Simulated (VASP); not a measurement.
# C in VASP: notebook

The runs below take C through relaxation of cell and atoms, single point, with PBE.

All numbers are computed with VASP 6.6.1; they aren't measurements. Logs are shortened: lines on timing, memory, paths and dates and some standing lists are left out, and cuts for length are marked.

### 1 The cell of the first run

It takes space group P6_3mc (No. 186, hexagonal). The conventional cell has a = 2.470 Å, b = 2.470 Å, c = 6.790 Å, α = 90.00°, β = 90.00°, γ = 120.00°. Within 1.9 Å of C (site symmetry 3m) lie 3 C at 1.43 Å. C (site symmetry 3m) has 3 C at 1.43 Å within 1.9 Å.

### 2 Relaxation of cell and atoms, PBE, target pressure 4 GPa, at which the enthalpy is minimised

The input, INCAR:

```
PREC     = Accurate       # precision mode
ENCUT    = 600            # plane-wave cutoff, eV
EDIFF    = 1E-7           # SCF threshold, eV
ISMEAR   = -1             # smearing method
SIGMA    = 0.1            # smearing width, eV
LREAL    = False          # projectors in reciprocal space
LASPH    = True           # aspherical terms in the spheres
NELM     = 120            # most SCF steps
ALGO     = Normal         # electronic algorithm
ISIF     = 3              # what is computed and relaxed
LWAVE    = False          # write WAVECAR
LCHARG   = False          # write CHGCAR
GGA      = PE             # functional
IBRION   = 2              # ionic algorithm
NSW      = 80             # ionic steps
EDIFFG   = -0.01          # ionic threshold
PSTRESS  = 40.0         
GGA_COMPAT= False        
NELMIN   = 4
```

The input, KPOINTS:

```
Automatic mesh
0
Gamma
  10 10 3
```

The input, POSCAR:

```
C
1.0
    2.4700000000      0.0000000000      0.0000000000
   -1.2350000000      2.1390800000      0.0000000000
    0.0000000000      0.0000000000      6.7900000000
C
4
Direct
    0.0000000000      0.0000000000      0.0000000000
    0.0000000000      0.0000000000      0.5000000000
    0.3333333333      0.6666666667      0.0050000000
    0.6666666667      0.3333333333      0.5050000000
```

Potentials or basis: VASP PAW PBE potentials, release 64 (C).

The run is started by

```sh
> cat potpaw_PBE.64/C/POTCAR > POTCAR
> mpirun -np 1 vasp_std > vasp.out
```

OUTCAR:

```text
PREC = Accurate
   ENCUT = 600
   EDIFF = 1E-7
   ISMEAR = -1
   LREAL = False
   LASPH = True
   NELM = 120
   ISIF = 3
   GGA = PE
   IBRION = 2
   NSW = 80
   EDIFFG = -0.01
   PSTRESS = 40.0
   NELMIN = 4

 ion  position               nearest neighbor table
   1  0.000  0.000  0.000-   3 1.43   3 1.43   3 1.43
   2  0.000  0.000  0.500-   4 1.43   4 1.43   4 1.43
   3  0.333  0.667  0.005-   1 1.43   1 1.43   1 1.43
   4  0.667  0.333  0.505-   2 1.43   2 1.43   2 1.43

  LATTYP: Found a hexagonal cell.
 ALAT       =     2.4700000000
 C/A-ratio  =     2.7489878543

  Lattice vectors:

 A1 = (   2.4700000000,   0.0000000000,   0.0000000000)
 A2 = (  -1.2350000000,   2.1390800000,   0.0000000000)
 A3 = (   0.0000000000,   0.0000000000,   6.7900000000)

Analysis of symmetry for initial positions (statically):
=====================================================================
 Subroutine PRICEL returns:
 Original cell was already a primitive cell.

 Routine SETGRP: Setting up the symmetry group for a
 hexagonal supercell.

 Subroutine GETGRP returns: Found 12 space group operations
 (whereof  6 operations were pure point group operations)
 out of a pool of 24 trial point group operations.

The static configuration has the point symmetry C_3v.
 The point group associated with its full space group is C_6v.

Analysis of symmetry for dynamics (positions and initial velocities):
=====================================================================
 Subroutine PRICEL returns:
 Original cell was already a primitive cell.

 Routine SETGRP: Setting up the symmetry group for a
 hexagonal supercell.

 Subroutine GETGRP returns: Found 12 space group operations
 (whereof  6 operations were pure point group operations)
 out of a pool of 24 trial point group operations.

The dynamic configuration has the point symmetry C_3v.
 The point group associated with its full space group is C_6v.

 Subroutine INISYM returns: Found 12 space group operations
 (whereof  6 operations are pure point group operations),
 and found     1 'primitive' translations

[... 120 lines left out ...]
  Fermi-wavevector in a.u.,A,eV,Ry     =   1.250788  2.363646 21.285902  1.564470
  Thomas-Fermi vector in A             =   2.384766
   LORBIT       =      0    0 simple, 1 ext, 2 COOP (PROOUT), +10 PAW based schemes
   GGA     = PE    functional components
   LHFCALC =     F    Hartree Fock is set to
   AEXX    =    0.0000 exact exchange contribution
   IVDW    =     0    specifies the selected vdW correction
   LEPSILON=     F    determine dielectric tensor
   LRPA    =     F    only Hartree local field effects (RPA)
 conjugate gradient relaxation of ions
 non-spin polarized calculation
  energy-cutoff  :      600.00
  volume of cell :       35.88
 maximum number of plane-waves:      1224
 NGX is ok and might be reduce to    20

--------------------------------------- Ionic step        1  -------------------------------------------

 number of electron      16.0000001 magnetization

 Free energy of the ion-electron system (eV)
  ---------------------------------------------------
  ext. energy  EPLUGINS =         0.00000000
  ---------------------------------------------------
  free energy    TOTEN  =       -36.84985935 eV

  energy without entropy =      -36.84970548  energy(sigma->0) =      -36.84978242

------------------------ aborting loop because EDIFF is reached ----------------------------------------

  FORCE on cell =-STRESS in cart. coord.  units (eV):
  Direction    XX          YY          ZZ          XY          YZ          ZX
  --------------------------------------------------------------------------------------
  -------------------------------------------------------------------------------------
  Total       -0.4427788     -0.4427777      0.6133584      0.0000000      0.0000000      0.0000000
  in kB      -19.7744172    -19.7743664     27.3924665      0.0000000      0.0000000      0.0000000
  external PRESSURE =     -44.0521057 kB  Pullay stress =      40.0000000 kB
[... 103 lines left out ...]
  energy  without entropy=      -36.8591459281  energy(sigma->0) =      -36.85921101

  enthalpy is  TOTEN    =       -35.9773266148 eV   P V=        0.8819494830

[... ionic steps 4 to 11 ...]

--------------------------------------- Ionic step       12  -------------------------------------------

 number of electron      16.0000001 magnetization

------------------------ aborting loop because EDIFF is reached ----------------------------------------
[... 75 lines left out ...]
--------------------------------------- Ionic step       14  -------------------------------------------

 number of electron      16.0000001 magnetization

 Free energy of the ion-electron system (eV)
  ---------------------------------------------------
  ext. energy  EPLUGINS =         0.00000000
  ---------------------------------------------------
  free energy    TOTEN  =       -36.84691236 eV

  energy without entropy =      -36.84670713  energy(sigma->0) =      -36.84680975

 E-fermi :   4.9509     XC(G=0): -10.4429

 val. band max:        4.3721228060   @ k =   0.3000   0.3000   0.0000
 cond. band min:       5.5512880765   @ k =   0.3000   0.3000   0.0000
 fundamental gap:      1.1791652705
 Fermi energy:         4.9508724887

 k-point     1 :       0.0000    0.0000    0.0000
  band No.  band energies     occupation
      1     -14.8750      2.00000
      2     -14.5400      2.00000
      3      -3.7726      2.00000
      4      -1.6592      2.00000
      5       1.8491      2.00000
      6       1.8491      2.00000
      7       1.8702      2.00000
      8       1.8702      2.00000
      9       9.2445      0.00000
     10      13.2395      0.00000
     11      13.2395      0.00000
     12      13.2980      0.00000
[... 331 lines left out ...]
 k-point    24 :       0.4000    0.1000    0.3333
  band No.  band energies     occupation
      1      -9.9875      2.00000
      2      -9.8731      2.00000
      3      -7.5596      2.00000
      4      -7.4684      2.00000
      5      -2.2538      2.00000
      6      -2.2122      2.00000
      7       2.0362      2.00000
      8       2.6299      2.00000
      9       6.7254      0.00000
     10       7.1650      0.00000
     11      13.2778      0.00000
     12      13.5100      0.00000

 [... further k-points ...]

------------------------ aborting loop because EDIFF is reached ----------------------------------------

  FORCE on cell =-STRESS in cart. coord.  units (eV):
  Direction    XX          YY          ZZ          XY          YZ          ZX
  --------------------------------------------------------------------------------------
  -------------------------------------------------------------------------------------
  Total        0.8692040      0.8692012      0.8652072     -0.0000000     -0.0000000      0.0000000
  in kB       40.2636760     40.2635495     40.0785378     -0.0000000     -0.0000000      0.0000000
  external PRESSURE =       0.2019211 kB  Pullay stress =      40.0000000 kB
[... 23 lines left out ...]
  energy  without entropy=      -36.8467071309  energy(sigma->0) =      -36.84680975

  enthalpy is  TOTEN    =       -35.9834005921 eV   P V=        0.8635117725

 reached required accuracy - stopping structural energy minimisation
```

Wall time 2.5 min (1 thread of Intel Xeon 8481C, shared host); peak memory 0.15 GiB.

What came out:

| Property | Result |
| --- | --- |
| Free energy | -36.8469 eV |
| Relaxed volume | 8.65 Å³/atom |
| Relaxed cell | a = 2.458 Å, b = 2.458 Å, c = 6.611 Å, α = 90.00°, β = 90.00°, γ = 120.00° |
| Space group after relaxing (to 0.1 Å) | P6_3/mmc (No. 194) |
| Energy change on relaxing (the run minimises the enthalpy) | +0.7 meV/atom |
| Ionic steps | 14 |
| Pressure after relaxing | 4.0 GPa |

Step by step:
```tsv
step	energy change (eV)	largest force (eV/Å)	pressure (GPa)	volume (Å³)
1	0.0000	0.5684	-0.41	35.88
2	0.0491	0.3458	13.69	34.61
3	-0.0094	0.1739	5.43	35.33
4	-0.0149	0.1826	1.77	35.53
5	-0.0155	0.0071	3.56	35.43
6	-0.0137	0.0139	3.71	35.34
7	-0.0079	0.0343	4.17	35.07
8	0.0052	0.0746	5.12	34.53
9	-0.0001	0.0592	4.75	34.73
10	0.0003	0.0533	4.56	34.71
11	0.0017	0.0358	3.98	34.64
12	0.0021	0.0313	3.83	34.62
13	0.0023	0.0219	3.89	34.61
14	0.0029	0.0009	4.02	34.59
```

Final structure:
```
C
1.0
     2.45792    0.00000    0.00000
    -1.22896    2.12862    0.00000
     0.00000    0.00000    6.61077
C
4
Direct
  0.00000 0.00000 0.00250
  0.00000 0.00000 0.50250
  0.33333 0.66667 0.00250
  0.66667 0.33333 0.50250
```

Caveat: the cell is relaxed towards a set pressure, so the run minimises the enthalpy, not the energy; this functional lacks dispersion, which binds layers or chains, so the pressure and a relaxed spacing across them are unreliable.

### 3 Single point, PBE

This run uses another cell than the first one, of 8.13 Å³/atom.

The input, INCAR:

```
ALGO = Normal
EDIFF = 1E-6
ENCUT = 600
GGA = PE
GGA_COMPAT = False
ISIF = 2
ISMEAR = -1
LASPH = True
LCHARG = False
LREAL = False
LWAVE = False
NBANDS = 16
NELM = 120
PREC = Accurate
SIGMA = 0.1
```

The input, KPOINTS:

```
k-points
0
Gamma
  10 10 3
```

The input, POSCAR:

```
C
1.0
    2.4505247882      0.0000000000      0.0000000000
   -1.2252623941      2.1222167192      0.0000000000
    0.0000000000      0.0000000000      6.2535789862
C
4
Direct
    0.0000000000      0.0000000000      0.0025051326
    0.0000000000      0.0000000000      0.5025051326
    0.3333333333      0.6666666667      0.0024948674
    0.6666666667      0.3333333333      0.5024948674
```

Potentials or basis: VASP PAW PBE potentials, release 64 (C).

The run is started by

```sh
> cat potpaw_PBE.64/C/POTCAR > POTCAR
> mpirun -np 1 vasp_std > vasp.out
```

Run time: 12 s. Hardware: 1 thread of Intel Xeon (Emerald Rapids), shared host; peak memory 0.14 GiB.

Results (log left out):

```
Free energy : -36.7648 eV
Pressure    : 8.0 GPa
```

Stress tensor (GPa, compression positive):
```
8.19 0.00 0.00
0.00 8.19 0.00
0.00 0.00 7.60
```

Caveat: the cell stands under pressure; this functional lacks dispersion, which binds layers or chains, so the pressure and a relaxed spacing across them are unreliable.

### 4 Single point, PBE

This run uses another cell than the first one, of 11.42 Å³/atom.

The input, INCAR:

```
SYSTEM = C
PREC = Accurate
ENCUT = 600
EDIFF = 1E-6
ISMEAR = -1
SIGMA = 0.1
LREAL = .FALSE.
LASPH = .TRUE.
NELM = 120
ALGO = Normal
ISIF = 2
LWAVE = .FALSE.
LCHARG = .FALSE.
GGA = PE
NBANDS = 16
GGA_COMPAT = .FALSE.
```

The input, KPOINTS:

```
Automatic mesh
0
G
  10 10 3
  0 0 0
```

The input, POSCAR:

```
C
1.0
    2.4663999237      0.0000000000      0.0000000000
   -1.2331999619      2.1359649898      0.0000000000
    0.0000000000      0.0000000000      8.6684211360
C
4
Direct
    0.0000000000      0.0000000000      0.0025000122
    0.0000000000      0.0000000000      0.5025000122
    0.3333333333      0.6666666667      0.0024999878
    0.6666666667      0.3333333333      0.5024999878
```

Potentials or basis: VASP PAW PBE potentials, release 64 (C).

The run is started by

```sh
> cat potpaw_PBE.64/C/POTCAR > POTCAR
> mpirun -np 1 vasp_std > vasp.out
```

OUTCAR:

```text
SYSTEM = C
   PREC = Accurate
   ENCUT = 600
   EDIFF = 1E-6
   ISMEAR = -1
   LREAL = .FALSE.
   LASPH = .TRUE.
   NELM = 120
   ISIF = 2
   GGA = PE

 ion  position               nearest neighbor table
   1  0.000  0.000  0.003-   3 1.42   3 1.42   3 1.42
   2  0.000  0.000  0.503-   4 1.42   4 1.42   4 1.42
   3  0.333  0.667  0.002-   1 1.42   1 1.42   1 1.42
   4  0.667  0.333  0.502-   2 1.42   2 1.42   2 1.42

  LATTYP: Found a hexagonal cell.
 ALAT       =     2.4663999237
[... 655 lines left out ...]
  FORCE on cell =-STRESS in cart. coord.  units (eV):
  Direction    XX          YY          ZZ          XY          YZ          ZX
  --------------------------------------------------------------------------------------
  -------------------------------------------------------------------------------------
  Total        0.0355395      0.0355395     -0.0649736     -0.0000000     -0.0000000      0.0000000
  in kB        1.2468790      1.2468790     -2.2795547     -0.0000000     -0.0000000      0.0000000
  external PRESSURE =       0.0714011 kB  Pullay stress =       0.0000000 kB

 VOLUME and BASIS-vectors are now :
 -----------------------------------------------------------------------------
  energy-cutoff  :      600.00
  volume of cell :       45.67
      direct lattice vectors                 reciprocal lattice vectors
     2.466399924  0.000000000  0.000000000     0.405449250  0.234086234  0.000000000
    -1.233199962  2.135964990  0.000000000     0.000000000  0.468172468  0.000000000
     0.000000000  0.000000000  8.668421136     0.000000000  0.000000000  0.115361262

 POSITION                                       TOTAL-FORCE (eV/Angst)
 -----------------------------------------------------------------------------------
      0.00000      0.00000      0.02167        -0.000000     -0.000000     -0.000000
      0.00000      0.00000      4.35588        -0.000000      0.000000      0.000000
     -0.00000      1.42398      0.02167        -0.000000      0.000000     -0.000000
      1.23320      0.71199      4.35588         0.000000     -0.000000      0.000000
 -----------------------------------------------------------------------------------
    total drift:                                0.000000      0.000000      0.000274

  FREE ENERGIE OF THE ION-ELECTRON SYSTEM (eV)
  ---------------------------------------------------
  free  energy   TOTEN  =       -36.9255752225 eV

  energy  without entropy=      -36.9255510450  energy(sigma->0) =      -36.92556313
```

OSZICAR:

```text
N       E                     dE             d eps       ncg     rms          rms(c)
DAV:   1     0.493220765908E+02    0.49322E+02   -0.83533E+03   896   0.101E+03
DAV:   2    -0.352517579934E+02   -0.84574E+02   -0.73990E+02  1264   0.192E+02
DAV:   3    -0.393759082496E+02   -0.41242E+01   -0.40881E+01  1224   0.404E+01
DAV:   4    -0.394220905196E+02   -0.46182E-01   -0.46168E-01  1056   0.519E+00
DAV:   5    -0.394229056577E+02   -0.81514E-03   -0.81503E-03  1248   0.675E-01    0.889E+00
DAV:   6    -0.375636783846E+02    0.18592E+01   -0.13670E+00  1056   0.690E+00    0.521E+00
DAV:   7    -0.369126616626E+02    0.65102E+00   -0.17465E+00  1096   0.785E+00    0.141E+00
DAV:   8    -0.369256644465E+02   -0.13003E-01   -0.63821E-02  1048   0.147E+00    0.188E-01
DAV:   9    -0.369252230833E+02    0.44136E-03   -0.11420E-03  1192   0.224E-01    0.108E-01
DAV:  10    -0.369255717075E+02   -0.34862E-03   -0.10816E-03   976   0.206E-01    0.577E-02
DAV:  11    -0.369255727473E+02   -0.10398E-05   -0.20113E-05  1224   0.297E-02    0.109E-02
DAV:  12    -0.369255751200E+02   -0.23727E-05   -0.22710E-06  1016   0.138E-02    0.343E-03
DAV:  13    -0.369255752225E+02   -0.10248E-06   -0.46596E-07   944   0.480E-03
   1 F= -.36925575E+02 E0= -.36925563E+02  d E =-.241775E-04
```

stdout:

```text
POSCAR found type information on POSCAR C
 POSCAR found :  1 types and       4 ions
 scaLAPACK will be used
 LDA part: xc-table for (Slater+PW92), standard interpolation
 POSCAR, INCAR and KPOINTS ok, starting setup
 FFT: planning ... GRIDC
 FFT: planning ... GRID_SOFT
 FFT: planning ... GRID
 WAVECAR not read
 entering main loop
```

Run time: 19 s. Hardware: 1 thread of Intel Xeon 8481C, shared host; peak memory 0.16 GiB.

What came out:

* Free energy: -36.9256 eV
* Pressure: 0.0 GPa

Stress tensor (GPa, compression positive):
```
 0.12  0.00  0.00
 0.00  0.12  0.00
 0.00  0.00 -0.23
```

Caveat: this functional lacks dispersion, which binds layers or chains, so the pressure and a relaxed spacing across them are unreliable.

### 5 Single point, PBE

This run uses another cell than the first one, of 8.38 Å³/atom.

The input, INCAR:

```
SYSTEM = C
PREC     = Accurate       ! precision mode
ENCUT    = 600            ! plane-wave cutoff, eV
EDIFF    = 1E-6           ! SCF threshold, eV
ISMEAR   = -1             ! smearing method
SIGMA    = 0.1            ! smearing width, eV
LREAL    = .FALSE.        ! projectors in reciprocal space
LASPH    = .TRUE.         ! aspherical terms in the spheres
NELM     = 120            ! most SCF steps
ALGO     = Normal         ! electronic algorithm
ISIF     = 2              ! what is computed and relaxed
LWAVE    = .FALSE.        ! write WAVECAR
LCHARG   = .TRUE.         ! write CHGCAR
GGA      = PE             ! functional
LELF     = .TRUE.         ! ELF
LVHAR    = .TRUE.       
NBANDS   = 16             ! bands
GGA_COMPAT= .FALSE.
```

KPOINTS is that of step 4.

The input, POSCAR:

```
C
1.0
    2.4540245584      0.0000000000      0.0000000000
   -1.2270122792      2.1252476091      0.0000000000
    0.0000000000      0.0000000000      6.4253512838
C
4
Direct
    0.0000000000      0.0000000000      0.0024999047
    0.0000000000      0.0000000000      0.5024999047
    0.3333333333      0.6666666667      0.0025000953
    0.6666666667      0.3333333333      0.5025000953
```

The run is started by

```sh
> cat potpaw_PBE.64/C/POTCAR > POTCAR
> mpirun -np 1 vasp_std > vasp.out
```

Run time: 16 s. Hardware: 1 thread of Intel Xeon (Emerald Rapids), shared host; peak memory 0.15 GiB.

Results (log left out):

```
Free energy : -36.8082 eV
Pressure    : 6.0 GPa
```

Stress tensor (GPa, compression positive):
```
6.19 0.00 0.00
0.00 6.19 0.00
0.00 0.00 5.63
```

Caveat: the cell stands under pressure; this functional lacks dispersion, which binds layers or chains, so the pressure and a relaxed spacing across them are unreliable.

### 6 The runs side by side

| task | cell | pressure (GPa) |
| --- | --- | --- |
| relaxation of cell and atoms | relaxed to 4 GPa from a = 2.470, b = 2.470, c = 6.790 Å, angles 90.0, 90.0, 120.0°, 4 atoms, atomic positions A | 4.0 |
| single point | a = 2.451, b = 2.451, c = 6.254 Å, angles 90.0, 90.0, 120.0°, 4 atoms, atomic positions B | 8.0 |
| single point | a = 2.466, b = 2.466, c = 8.668 Å, angles 90.0, 90.0, 120.0°, 4 atoms, atomic positions B | 0.0 |
| single point | a = 2.454, b = 2.454, c = 6.425 Å, angles 90.0, 90.0, 120.0°, 4 atoms, atomic positions B | 6.0 |

Alike in all rows: level PBE; potentials or basis VASP PAW PBE potentials, release 64 (C); no spin polarisation; k mesh 10 × 10 × 3; cutoff (eV) 600; smearing fermi-dirac 0.1 eV.

Caveats: this functional lacks dispersion, which binds layers or chains, so the pressure and a relaxed spacing across them are unreliable; the cell stands under pressure (at least some runs); the cell is relaxed towards a set pressure, so the run minimises the enthalpy, not the energy (at least some runs).

Total energies depend on the potentials used, so only differences within one code and one set of settings carry meaning.
